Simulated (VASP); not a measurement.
# AgBiSCl2 (Cmcm) in VASP: relaxation of cell and atoms with LDA

Aim: the relaxation of cell and atoms of AgBiSCl2 with LDA.

All numbers are computed with VASP 6.6.1; they aren't measurements. Logs are shortened: lines on timing, memory, paths and dates and some standing lists are left out, and cuts for length are marked.

### 1 The cell of the first run

The structure is orthorhombic, space group Cmcm (No. 63). Conventional cell: a = 3.931 Å, b = 13.574 Å, c = 8.735 Å, α = 90.00°, β = 90.00°, γ = 90.00°. Cl (site symmetry m) has 3 Bi at 2.82 to 3.15 Å and 2 Ag at 2.94 Å and 3 Cl at 3.28 to 3.39 Å and 2 S at 3.51 Å within 3.7 Å. Within 3.5 Å of Bi (site symmetry m2m) lie 2 S at 2.62 Å and 6 Cl at 2.82 to 3.15 Å. Ag (site symmetry 2/m) has 2 S at 2.44 Å and 4 Cl at 2.94 Å within 3.2 Å. Within 3.2 Å of S (site symmetry m2m) lie 2 Ag at 2.44 Å and 2 Bi at 2.62 Å.

### 2 Relaxation of cell and atoms, LDA, target pressure 5 GPa, at which the enthalpy is minimised

File INCAR:

```
  PREC = Accurate
  ENCUT = 600
  EDIFF = 1E-6
  ISMEAR = 1
  SIGMA = 0.0415
  LREAL = False
  LASPH = True
  NELM = 60
  ALGO = Normal
  ISIF = 3
  LWAVE = False
  LCHARG = False
  GGA = CA
  IBRION = 2
  NSW = 100
  EDIFFG = -0.03
  PSTRESS = 50.0
  KPAR = 2
```

File KPOINTS:

```
Automatic mesh
0
Gamma
  6 6 2
```

File POSCAR:

```
AgBiSCl2
1.0
    3.9309510000      0.0000000000      0.0000000000
    1.9654750000     -6.7868540000      0.0000000000
    0.0000000000      0.0000000000     -8.7350060000
Cl Bi Ag S
4 2 2 2
Direct
    0.3437800000      0.3124400000      0.4378500000
    0.6562200000      0.6875600000      0.9378500000
    0.6562200000      0.6875600000      0.5621500000
    0.3437800000      0.3124400000      0.0621500000
    0.2915200000      0.4169600000      0.7500000000
    0.7084800000      0.5830400000      0.2500000000
    0.0000000000      0.0000000000      0.5000000000
    0.0000000000      0.0000000000      0.0000000000
    0.9190300000      0.1619400000      0.7500000000
    0.0809700000      0.8380600000      0.2500000000
```

Potentials or basis: VASP PAW LDA potentials, release 64 (Cl, Bi_d, Ag, S).

Command:

```
$ cat potpaw_LDA.64/Cl/POTCAR potpaw_LDA.64/Bi_d/POTCAR potpaw_LDA.64/Ag/POTCAR potpaw_LDA.64/S/POTCAR > POTCAR
$ mpirun -np 2 vasp_std > vasp.out
```

OUTCAR:

```text
PREC = Accurate
   ENCUT = 600
   EDIFF = 1E-6
   ISMEAR = 1
   LREAL = False
   LASPH = True
   NELM = 60
   ISIF = 3
   GGA = CA
   IBRION = 2
   NSW = 100
   EDIFFG = -0.03
   PSTRESS = 50.0

 ion  position               nearest neighbor table
   1  0.344  0.312  0.438-   5 2.82   7 2.94   7 2.94   6 3.15   6 3.15
   2  0.656  0.688  0.938-   6 2.82   8 2.94   8 2.94   5 3.15   5 3.15
   3  0.656  0.688  0.562-   6 2.82   7 2.94   7 2.94   5 3.15   5 3.15
   4  0.344  0.312  0.062-   5 2.82   8 2.94   8 2.94   6 3.15   6 3.15
   5  0.292  0.417  0.750-   9 2.62   9 2.62   4 2.82   1 2.82   2 3.15   3 3.15   2 3.15   3 3.15

   6  0.708  0.583  0.250-  10 2.62  10 2.62   2 2.82   3 2.82   1 3.15   4 3.15   1 3.15   4 3.15

   7  0.000  0.000  0.500-   9 2.44  10 2.44   1 2.94   3 2.94   3 2.94   1 2.94
   8  0.000  0.000  0.000-   9 2.44  10 2.44   2 2.94   4 2.94   2 2.94   4 2.94
   9  0.919  0.162  0.750-   7 2.44   8 2.44   5 2.62   5 2.62
  10  0.081  0.838  0.250-   7 2.44   8 2.44   6 2.62   6 2.62

  LATTYP: Found a base centered orthorhombic cell.
 ALAT       =     3.9309510000
 B/A-ratio  =     3.4530341386
 C/A-ratio  =     2.2221101204

  Lattice vectors:

 A1 = (   1.9654760000,   6.7868540000,   0.0000000000)
 A2 = (   1.9654750000,  -6.7868540000,   0.0000000000)
 A3 = (   0.0000000000,   0.0000000000,  -8.7350060000)

Analysis of symmetry for initial positions (statically):
=====================================================================
 Subroutine PRICEL returns:
 Original cell was already a primitive cell.

 Routine SETGRP: Setting up the symmetry group for a
 base centered orthorhombic supercell.

 Subroutine GETGRP returns: Found  8 space group operations
 (whereof  4 operations were pure point group operations)
 out of a pool of  8 trial point group operations.

The static configuration has the point symmetry C_2h.
 The point group associated with its full space group is D_2h.

Analysis of symmetry for dynamics (positions and initial velocities):
=====================================================================
 Subroutine PRICEL returns:
 Original cell was already a primitive cell.

 Routine SETGRP: Setting up the symmetry group for a
 base centered orthorhombic supercell.

 Subroutine GETGRP returns: Found  8 space group operations
 (whereof  4 operations were pure point group operations)
 out of a pool of  8 trial point group operations.

The dynamic configuration has the point symmetry C_2h.
 The point group associated with its full space group is D_2h.

 Subroutine INISYM returns: Found  8 space group operations
 (whereof  4 operations are pure point group operations),
 and found     1 'primitive' translations

----------------------------------------------------------------------------------------

                                     Primitive cell

  volume of cell :     233.0394

  direct lattice vectors                    reciprocal lattice vectors
     3.930951000  0.000000000  0.000000000     0.254391367  0.073671818  0.000000000
     1.965475000 -6.786854000  0.000000000     0.000000000 -0.147343674  0.000000000
     0.000000000  0.000000000 -8.735006000     0.000000000  0.000000000 -0.114481890

  length of vectors
     3.930951000  7.065725666  8.735006000     0.264844303  0.147343674  0.114481890

  position of ions in fractional coordinates (direct lattice)
     0.343780000  0.312440000  0.437850000
     0.656220000  0.687560000  0.937850000
     0.656220000  0.687560000  0.562150000
     0.343780000  0.312440000  0.062150000
     0.291520000  0.416960000  0.750000000
     0.708480000  0.583040000  0.250000000
     0.000000000  0.000000000  0.500000000
     0.000000000  0.000000000  0.000000000
     0.919030000  0.161940000  0.750000000
     0.080970000  0.838060000  0.250000000

  ion indices of the primitive-cell ions
   primitive index   ion index
                 1           1
                 2           2
                 3           3
                 4           4
                 5           5
                 6           6
                 7           7
                 8           8
                 9           9
                10          10

----------------------------------------------------------------------------------------

 KPOINTS: Automatic mesh

Automatic generation of k-mesh.
 Grid dimensions read from file:
 generate k-points for:    6    6    2

 Generating k-lattice:

  Cartesian coordinates                     Fractional coordinates (reciprocal lattice)
     0.042398561  0.012278636  0.000000000     0.166666667 -0.000000000  0.000000000
     0.000000000 -0.024557279  0.000000000     0.000000000  0.166666667  0.000000000
     0.000000000  0.000000000 -0.057240945     0.000000000  0.000000000  0.500000000

  Length of vectors
     0.044140717  0.024557279  0.057240945

  Shift w.r.t. Gamma in fractional coordinates (k-lattice)
     0.000000000  0.000000000  0.000000000

 Subroutine IBZKPT returns following result:
 ===========================================

 Found     26 irreducible k-points:

 Following reciprocal coordinates:
            Coordinates               Weight
  0.000000  0.000000  0.000000      1.000000
  0.166667  0.000000  0.000000      4.000000
  0.333333  0.000000  0.000000      4.000000
  0.500000 -0.000000  0.000000      2.000000
  0.000000  0.166667  0.000000      2.000000
  0.333333  0.166667  0.000000      2.000000
[... 16 lines left out ...]
  0.000000  0.333333  0.500000      2.000000
 -0.333333  0.333333  0.500000      2.000000
 [... further k-points ...]
   k-points           NKPTS =     26   k-points in BZ     NKDIM =     26   number of bands    NBANDS=     55
   number of dos      NEDOS =    301   number of ions     NIONS =     10
   total plane-waves  NPLWV = 125440
   dimension x,y,z NGX =    32 NGY =   56 NGZ =   70
   dimension x,y,z NGXF=    64 NGYF=  112 NGZF=  140
   ions per type =               4   2   2   2
   NGX,Y,Z   is equivalent  to a cutoff of  13.53, 13.18, 13.32 a.u.
   NGXF,Y,Z  is equivalent  to a cutoff of  27.07, 26.35, 26.65 a.u.
 SYSTEM =  unknown system
   PREC   = accura    normal or accurate (medium, high low for compatibility)
   ISTART =      0    job   : 0-new  1-cont  2-samecut
   ICHARG =      2    charge: 1-file 2-atom 10-const
   ISPIN  =      1    spin polarized calculation?
   LNONCOLLINEAR =      F non collinear calculations
   LSORBIT =      F    spin-orbit coupling
   LASPH  =      T    aspherical Exc in radial PAW
   ENCUT  =  600.0 eV  44.10 Ry    6.64 a.u.   7.85 14.11 17.45*2*pi/ulx,y,z
   NELM   =     60;   NELMIN=  2; NELMDL= -5     # of ELM steps
   EDIFF  = 0.1E-05   stopping-criterion for ELM
   LREAL  =      F    real-space projection
   EDIFFG = -.3E-01   stopping-criterion for IOM
   NSW    =    100    number of steps for IOM
   IBRION =      2    ionic relax: 0-MD 1-quasi-New 2-CG
   NFREE  =      1    steps in history (QN), initial steepest desc. (CG)
   ISIF   =      3    stress and relaxation
   ISYM   =      2    0-nonsym 1-usesym 2-fastsym
   POTIM  = 0.5000    time-step for ionic-motion
   TEBEG  =    0.0;   TEEND  =   0.0 temperature during run
   PSTRESS=   50.0 pullay stress
   NELECT =      92.0000    total number of electrons
   NUPDOWN=      -1.0000    fix difference up-down
   EMIN   =  10.00;   EMAX   =-10.00  energy-range for DOS
   EFERMI =   0.00;   METHOD = LEGACY
   ISMEAR =     1;   SIGMA  =   0.04  broadening in eV -4-tet -1-fermi 0-gaus
   EFERMI_NEDOS =   21; number of points for ismear=-14 and -15
   IALGO  =     38    algorithm
   IMIX   =      4    mixing-type and parameters
     AMIX     =   0.40;   BMIX     =  1.00
     AMIX_MAG =   1.60;   BMIX_MAG =  1.00
  volume/ion in A,a.u.               =      23.30       157.26
  Fermi-wavevector in a.u.,A,eV,Ry     =   1.200958  2.269481 19.623670  1.442299
  Thomas-Fermi vector in A             =   2.336779
   LORBIT       =      0    0 simple, 1 ext, 2 COOP (PROOUT), +10 PAW based schemes
   GGA     = CA    functional components
   LHFCALC =     F    Hartree Fock is set to
   AEXX    =    0.0000 exact exchange contribution
   IVDW    =     0    specifies the selected vdW correction
   LEPSILON=     F    determine dielectric tensor
   LRPA    =     F    only Hartree local field effects (RPA)
 conjugate gradient relaxation of ions
 non-spin polarized calculation
 Methfessel and Paxton  Order N= 1 SIGMA  =   0.04
  energy-cutoff  :      600.00
  volume of cell :      233.04
 maximum number of plane-waves:      7812
   NGX = 15   NGY = 29   NGZ = 35

--------------------------------------- Ionic step        1  -------------------------------------------

 number of electron      92.0000011 magnetization

 Free energy of the ion-electron system (eV)
  ---------------------------------------------------
  ext. energy  EPLUGINS =         0.00000000
  ---------------------------------------------------
  free energy    TOTEN  =       -41.09576780 eV

  energy without entropy =      -41.09580131  energy(sigma->0) =      -41.09577897

------------------------ aborting loop because EDIFF is reached ----------------------------------------

  FORCE on cell =-STRESS in cart. coord.  units (eV):
  Direction    XX          YY          ZZ          XY          YZ          ZX
  --------------------------------------------------------------------------------------
  -------------------------------------------------------------------------------------
  Total       -0.7598230     -1.8292488     -4.9715190     -0.0000001      0.0000000      0.0000000
  in kB       -5.2238859    -12.5763327    -34.1798648     -0.0000009      0.0000000      0.0000000
  external PRESSURE =     -67.3266945 kB  Pullay stress =      50.0000000 kB
[... 117 lines left out ...]
  FREE ENERGIE OF THE ION-ELECTRON SYSTEM (eV)
  ---------------------------------------------------
  free  energy   TOTEN  =       -40.9631482591 eV

  energy  without entropy=      -40.9631816787  energy(sigma->0) =      -40.96315940

  enthalpy is  TOTEN    =       -34.3428250652 eV   P V=        6.6203231939

[... ionic steps 4 to 15 ...]

--------------------------------------- Ionic step       16  -------------------------------------------

 number of electron      91.9999998 magnetization

------------------------ aborting loop because EDIFF is reached ----------------------------------------

  FORCE on cell =-STRESS in cart. coord.  units (eV):
  Direction    XX          YY          ZZ          XY          YZ          ZX
  --------------------------------------------------------------------------------------
  -------------------------------------------------------------------------------------
  Total        6.6404015      6.7366943      6.4282219      0.0000012      0.0000000      0.0000000
  in kB       51.6628749     52.4120409     50.0121000      0.0000092      0.0000000      0.0000000
  external PRESSURE =       1.3623386 kB  Pullay stress =      50.0000000 kB
[... 77 lines left out ...]
  enthalpy is  TOTEN    =       -34.5556192053 eV   P V=        6.4275378216

--------------------------------------- Ionic step       18  -------------------------------------------

 number of electron      91.9999998 magnetization

 Free energy of the ion-electron system (eV)
  ---------------------------------------------------
  ext. energy  EPLUGINS =         0.00000000
  ---------------------------------------------------
  free energy    TOTEN  =       -40.98473954 eV

  energy without entropy =      -40.98477296  energy(sigma->0) =      -40.98475068

 E-fermi :   6.4650     XC(G=0): -10.7260

 val. band max:        6.4300131326   @ k =   0.0000   0.5000   0.0000
 cond. band min:       7.3412662139   @ k =   0.0000   0.5000   0.0000
 fundamental gap:      0.9112530813
 Fermi energy:         6.4649511791

 k-point     1 :       0.0000    0.0000    0.0000
  band No.  band energies     occupation
      1     -17.1979      2.00000
      2     -17.1948      2.00000
      3     -17.1481      2.00000
      4     -17.1399      2.00000
      5     -17.1338      2.00000
      6     -17.1291      2.00000
[... 1381 lines left out ...]
     54      10.5318      0.00000
     55      12.2901      0.00000

 [... further k-points ...]

------------------------ aborting loop because EDIFF is reached ----------------------------------------

  FORCE on cell =-STRESS in cart. coord.  units (eV):
  Direction    XX          YY          ZZ          XY          YZ          ZX
  --------------------------------------------------------------------------------------
  -------------------------------------------------------------------------------------
  Total        6.5502076      6.6165152      6.5086185      0.0000014     -0.0000000      0.0000000
  in kB       50.9460395     51.4617648     50.6225690      0.0000112     -0.0000000      0.0000000
  external PRESSURE =       1.0101244 kB  Pullay stress =      50.0000000 kB
[... 25 lines left out ...]
  FREE ENERGIE OF THE ION-ELECTRON SYSTEM (eV)
  ---------------------------------------------------
  free  energy   TOTEN  =       -40.9847395449 eV

  energy  without entropy=      -40.9847729647  energy(sigma->0) =      -40.98475068

  enthalpy is  TOTEN    =       -34.5561656076 eV   P V=        6.4285739373

 reached required accuracy - stopping structural energy minimisation
```

Wall time 22 min (2 MPI ranks of AMD EPYC 9R45 (Zen 5), shared host); peak memory 0.52 GiB.

What came out:

```
Free energy                                                : -40.9847 eV
Relaxed volume                                             : 20.60 Å³/atom
Relaxed cell                                               : a = 3.864 Å, b = 6.496 Å, c = 8.595 Å, α = 90.00°, β = 90.00°, γ = 72.70°
Space group after relaxing (to 0.1 Å)                      : Cmcm (No. 63)
Energy change on relaxing (the run minimises the enthalpy) : +11.1 meV/atom
Ionic steps                                                : 18
Pressure after relaxing                                    : 5.1 GPa
Largest force after relaxing                               : 0.025 eV/Å
Band gap on the k mesh                                     : 0.91 eV
```

Forces in eV/Å, atoms in the order of the input:
```
Cl   0.000  0.007  0.002
Cl   0.000 -0.007  0.002
Cl   0.000 -0.007 -0.002
Cl   0.000  0.007 -0.002
Bi   0.000 -0.025  0.000
Bi   0.000  0.025  0.000
Ag   0.000  0.000  0.000
Ag   0.000  0.000  0.000
S    0.000 -0.008  0.000
S    0.000  0.008  0.000
```

Step by step:
| step | energy change (eV) | largest force (eV/Å) | pressure (GPa) | volume (Å³) |
| --- | --- | --- | --- | --- |
| 1 | 0.0000 | 0.6107 | -1.73 | 233.04 |
| 2 | 0.6372 | 1.3079 | 10.75 | 201.52 |
| 3 | 0.1326 | 1.0233 | 5.35 | 212.14 |
| 4 | 0.0728 | 0.4063 | 5.09 | 210.35 |
| 5 | 0.0897 | 0.3277 | 5.02 | 209.13 |
| 6 | 0.0647 | 0.1376 | 4.67 | 208.53 |
| 7 | 0.0704 | 0.0862 | 4.55 | 208.15 |
| 8 | 0.1340 | 0.0937 | 5.51 | 205.92 |
| 9 | 0.1285 | 0.0884 | 5.44 | 206.10 |
| 10 | 0.1213 | 0.0623 | 5.35 | 206.11 |
| 11 | 0.1115 | 0.1228 | 5.11 | 206.11 |
| 12 | 0.1115 | 0.1467 | 5.08 | 206.10 |
| 13 | 0.0972 | 0.0454 | 4.88 | 206.50 |
| 14 | 0.0969 | 0.0421 | 4.86 | 206.51 |
| 15 | 0.1140 | 0.0645 | 5.13 | 205.94 |
| 16 | 0.1142 | 0.0653 | 5.14 | 205.93 |
| 17 | 0.1126 | 0.0471 | 5.12 | 205.96 |
| 18 | 0.1110 | 0.0251 | 5.10 | 205.99 |

Final structure:
```xyz
10
Lattice="3.8640 0.0000 0.0000 1.9320 -6.2024 0.0000 0.0000 0.0000 -8.5952" Properties=species:S:1:pos:R:3 pbc="T T T"
Cl    1.9320   -1.8964   -3.7437
Cl    3.8640   -4.3060   -8.0413
Cl    3.8640   -4.3060   -4.8515
Cl    1.9320   -1.8964   -0.5539
Bi    1.9320   -2.7557   -6.4464
Bi    3.8640   -3.4467   -2.1488
Ag    0.0000    0.0000   -4.2976
Ag    0.0000    0.0000   -8.5952
S     3.8640   -0.9666   -6.4464
S     1.9320   -5.2358   -2.1488
```

Levels at points of the mesh, in eV from the valence-band top:
| k point | band 42 | band 43 | band 44 | band 45 | band 46 | band 47 | band 48 | band 49 | band 50 | band 51 |
| --- | --- | --- | --- | --- | --- | --- | --- | --- | --- | --- |
| (0.00, 0.00, 0.00) | -2.16 | -2.13 | -1.54 | -1.29 | -0.99 | 1.14 | 1.96 | 2.19 | 2.55 | 3.12 |
| (0.50, 0.00, 0.00) | -2.36 | -2.04 | -1.85 | -0.92 | -0.43 | 2.33 | 2.43 | 2.65 | 2.65 | 2.82 |
| (0.00, 0.50, 0.00) | -2.09 | -1.67 | -1.61 | -0.62 | 0.00 | 0.91 | 1.49 | 2.01 | 2.12 | 2.62 |
| (0.00, 0.00, 0.50) | -1.95 | -1.94 | -1.94 | -1.09 | -1.09 | 1.72 | 1.72 | 2.10 | 2.10 | 2.98 |
| (0.50, 0.00, 0.50) | -2.48 | -1.79 | -1.79 | -0.57 | -0.57 | 1.55 | 1.55 | 2.64 | 2.64 | 3.03 |
| (0.00, 0.50, 0.50) | -1.88 | -1.72 | -1.72 | -0.48 | -0.48 | 1.15 | 1.15 | 1.76 | 1.76 | 2.60 |

Caveat: the cell is relaxed towards a set pressure, so the run minimises the enthalpy, not the energy; spin-orbit coupling is left out, which moves the levels of the heavy elements. LDA usually gives volumes a few per cent too small.
